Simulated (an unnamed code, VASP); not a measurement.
**La3Ir5 in VASP and in the unnamed code**

```xyz
8
Lattice="-3.4095 3.4095 3.4095 3.4095 -3.4095 3.4095 3.4095 3.4095 -3.4095" Properties=species:S:1:pos:R:3 pbc="T T T"
La    3.4095    0.0000    0.0000
La    0.0000    0.0000    3.4095
La    0.0000    3.4095    0.0000
Ir    0.0000    0.0000    0.0000
Ir    1.7048    1.7048   -1.7048
Ir    1.7048   -1.7048    1.7048
Ir   -1.7048    1.7048    1.7048
Ir    1.7048    1.7048    1.7048
```

Change from the starting cell: species swapped into the Fe5Co3 type (Im-3m, No. 229).

Alike in both runs: task relaxation of cell and atoms; functional PBE; k mesh 4 × 4 × 4; occupations gaussian, width 0.1 eV; no spin polarisation.

```csv
,VASP,unnamed code
version,VASP 6.6.1,unnamed code
potentials or method,"VASP PAW PBE potentials, release 64 (La, Ir)","scalar-relativistic, plane waves, PAW"
plane-wave cutoff (eV),600,420
valence electrons in the cell,78,118
```

|  | VASP | unnamed code | unnamed code less VASP |
| --- | --- | --- | --- |
| gap on the k mesh at the Fermi level, each at its own relaxed structure (eV) | none | none | - |
| relaxed volume (Å³/atom) | 20.58 | 20.57 | -0.013 |
| relaxed length of the cell vector where the two differ most in proportion (Å) | 5.980 | 5.979 | -0.0013 |

A gap of «none» marks a metal or a gap that the smearing closes. VASP's potentials hold 78 valence electrons a cell and the unnamed code's 118, so a difference there can come from the potentials and not from the codes.

Spin-orbit coupling is off throughout.

Run times:

- unnamed code: 61 s of wall time on 1 thread of an Intel Xeon Platinum 8259CL (Skylake/Cascade Lake), started by `dft run input.yaml --threads 1 --pin off --max-ram 2560MiB --backend cpu --events-out ev --progress --plain --runs-dir out`.

Each run was timed once on a host shared with other jobs, which can slow it. The unnamed code's time covers its whole relaxation, of 5 steps. The unnamed code was a development build.
